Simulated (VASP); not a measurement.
A run of VASP 6.6.1 is set up as follows.

The input INCAR:

```
  PREC = Accurate
  ENCUT = 520
  EDIFF = 1E-6
  ISMEAR = -1
  SIGMA = 0.01
  LREAL = Auto
  LASPH = T
  NELM = 60
  ALGO = Normal
  ISIF = 2
  LWAVE = F
  LCHARG = F
  GGA = PE
  NBANDS = 324
  NELECT = 554.0
```

File KPOINTS:

```
regular mesh
0
Gamma
  1 1 1
```

File POSCAR:

```
Li16Nb16CuO48
1.0
    5.1899002700      2.9963903200      9.3444465000
   -5.1899002700      2.9963903200      9.3444465000
    0.0000000000     -5.9927806400      9.3444465000
Li Nb O Cu
16 16 48 1
Direct
    0.3580398597      0.3604968777      0.3618601313
    0.1083591339      0.1111978195      0.1097115799
    0.3595787581      0.3578954951      0.8607083499
    0.1091762521      0.1105020859      0.6087840316
    0.3609297600      0.8592916725      0.3580114066
    0.1086818187      0.6089940072      0.1110557568
    0.3593062285      0.8592712917      0.8609649654
    0.1086407316      0.6086274109      0.6091113783
    0.8626043702      0.3630121335      0.3624098738
    0.5909620249      0.0887149811      0.0837288778
    0.8605508751      0.3608138037      0.8589838965
    0.6115882020      0.1104040652      0.6080872454
    0.8613959526      0.8587358136      0.3609945186
    0.6095751828      0.6079477418      0.1118582571
    0.8580399734      0.8607160341      0.8593604660
    0.6101593670      0.6087042854      0.6094298390
    0.4971144298      0.5019748561      0.5017865166
    0.2493178476      0.2486342478      0.2499740701
    0.4971177340      0.5037554640      1.0007173390
    0.2478684784      0.2519068262      0.7480901353
    0.5000607325      0.9962586553      0.5063043861
    0.2476897545      0.7477359129      0.2521989011
    0.4953733094      0.9952918290      0.9957768775
    0.2495359095      0.7498763783      0.7499186712
    0.9986442121      0.4990401914      0.4992355875
    0.7569021127      0.2555531185      0.2547465522
    1.0025063362      0.5016953688      0.9971984880
    0.7495409531      0.2501656052      0.7486642173
    1.0016276973      0.9967623179      0.5024120824
    0.7498098502      0.7496186179      0.2491852184
    1.0040390802      1.0006548894      0.9971744635
    0.7520101235      0.7473218500      0.7486163027
    0.1392630503      0.3206902482      0.4454085787
    0.3229651476      0.4434287450      0.1408475899
    0.4456091004      0.1414770567      0.3220768497
    0.1977378567      0.0692854692      0.3921542016
    0.3878542001      0.1914319464      0.0713140500
    0.0722934024      0.3911134719      0.1951733570
    0.1401306323      0.3226422433      0.9445266704
    0.3200559244      0.4451463966      0.6411642491
    0.4446956609      0.1392337028      0.8173598739
    0.1940003870      0.0713164752      0.8907558231
    0.3879758257      0.1969285235      0.5707014391
    0.0689840049      0.3915044355      0.6953826651
    0.1408267892      0.8198737743      0.4453995421
    0.3169569279      0.9447155845      0.1392897869
    0.4443377460      0.6402053879      0.3227026180
    0.1950220934      0.5688650030      0.3917791868
    0.3906703479      0.6933564066      0.0718968037
    0.0704540271      0.8876069934      0.1970055184
    0.1400949385      0.8214280862      0.9455581536
    0.3209081126      0.9443910262      0.6420127808
    0.4449435841      0.6399852154      0.8219030516
    0.1955841251      0.5710413725      0.8910712846
    0.3904439391      0.6958361365      0.5713879451
    0.0708192864      0.8907854251      0.6958756027
    0.6426683594      0.3220213949      0.4497071855
    0.8219414652      0.4500022241      0.1426285759
    0.9500876535      0.1424022876      0.3218362098
    0.6977744381      0.0749277105      0.3934185171
    0.8949904771      0.1974256459      0.0743689919
    0.5752339296      0.3935045235      0.1974475443
    0.6412875631      0.3173240150      0.9507119806
    0.8197866853      0.4453475681      0.6411249997
    0.9438927120      0.1405444094      0.8228587859
    0.6921732717      0.0714588718      0.8858741016
    0.8911519083      0.1954562973      0.5719789413
    0.5696739196      0.3922895735      0.6977003219
    0.6398901598      0.8233222506      0.4441455449
    0.8178917829      0.9506558058      0.1413752404
    0.9445780942      0.6411681067      0.3206260296
    0.6947327809      0.5730586713      0.3908448629
    0.8919402425      0.6981613063      0.0697266475
    0.5716284258      0.8882330124      0.1909140665
    0.6390337330      0.8167946167      0.9452419342
    0.8223567982      0.9445872173      0.6401300862
    0.9448840299      0.6411808626      0.8204312495
    0.6969438491      0.5700437343      0.8878899433
    0.8912584572      0.6954689993      0.5694004094
    0.5710284464      0.8905654322      0.6947178329
    0.6574732605      0.1634479664      0.1705893098
```

Potentials or basis: VASP PAW PBE potentials, release 64 (Li_sv, Nb_sv, O, Cu).

Run with:

```console
$ cat potpaw_PBE.64/Li_sv/POTCAR potpaw_PBE.64/Nb_sv/POTCAR potpaw_PBE.64/O/POTCAR potpaw_PBE.64/Cu/POTCAR > POTCAR
$ mpirun -np 1 vasp_gam > vasp.out
```

Q: Estimate the largest force.

A: 0.043 eV/Å.

Forces on the atoms (eV/Å):
```
Li  -0.002 -0.006 -0.001
Li   0.001  0.000 -0.003
Li   0.002  0.002 -0.001
Li  -0.001 -0.001 -0.003
Li   0.000  0.000  0.000
Li  -0.001  0.000 -0.003
Li  -0.001  0.001  0.001
Li   0.002  0.004 -0.006
Li   0.001 -0.001  0.002
Li   0.005  0.002  0.028
Li   0.000  0.001 -0.004
Li  -0.001 -0.003 -0.003
Li   0.002  0.002 -0.006
Li   0.000 -0.001 -0.001
Li  -0.002 -0.002 -0.002
Li   0.002 -0.001 -0.005
Nb   0.002  0.002  0.036
Nb  -0.009 -0.003  0.037
Nb   0.001  0.004  0.035
Nb  -0.006 -0.004  0.035
Nb  -0.012 -0.001  0.039
Nb   0.008 -0.005  0.036
Nb  -0.001  0.002  0.034
Nb   0.002 -0.004  0.036
Nb  -0.001  0.003  0.036
Nb  -0.004 -0.003  0.031
Nb  -0.001 -0.006  0.037
Nb  -0.001 -0.001  0.034
Nb  -0.004  0.006  0.042
Nb   0.007  0.004  0.033
Nb   0.011  0.001  0.036
Nb  -0.001  0.008  0.036
O    0.008  0.015 -0.018
O    0.011 -0.003 -0.008
O   -0.014 -0.023 -0.018
O   -0.003 -0.011 -0.015
O   -0.005 -0.004 -0.017
O    0.003  0.011 -0.007
O   -0.001  0.009 -0.010
O    0.005 -0.005 -0.008
O   -0.008 -0.003 -0.015
O   -0.010 -0.003 -0.012
O    0.017  0.000 -0.016
O    0.003  0.006 -0.007
O    0.001  0.007 -0.010
O    0.006 -0.008 -0.014
O   -0.010 -0.004 -0.012
O   -0.007  0.001 -0.008
O    0.010 -0.005 -0.013
O   -0.006  0.008 -0.012
O    0.000  0.014 -0.012
O    0.010 -0.006 -0.010
O   -0.009 -0.007 -0.011
O   -0.009  0.000 -0.009
O    0.004 -0.007 -0.009
O    0.003  0.010 -0.011
O    0.000  0.015 -0.018
O    0.016 -0.007 -0.019
O   -0.010 -0.010 -0.018
O   -0.003 -0.001 -0.001
O    0.001 -0.004 -0.003
O    0.002  0.002 -0.004
O   -0.010  0.023 -0.017
O    0.004 -0.012 -0.016
O   -0.011 -0.008 -0.012
O    0.000  0.008 -0.017
O    0.014 -0.005 -0.013
O   -0.009  0.010 -0.012
O   -0.005  0.009 -0.008
O    0.021 -0.005 -0.019
O   -0.017 -0.002 -0.017
O   -0.010 -0.006 -0.009
O    0.009 -0.002 -0.011
O    0.009 -0.003 -0.014
O    0.002  0.006 -0.015
O    0.009 -0.007 -0.012
O   -0.011  0.000 -0.012
O   -0.007 -0.009 -0.013
O    0.001 -0.008 -0.007
O    0.003  0.013 -0.014
Cu   0.009  0.009  0.014
```

Caveat: the k points lie up to 0.73 Å⁻¹ apart; the cell carries a net charge on a neutralising background, which shifts energy and pressure.

Timing: the PBE single point behind this (81 atoms in its input) took 23 min (wall time) on one MPI rank of Intel Xeon Platinum 8375C (Ice Lake). The host was shared with other jobs.
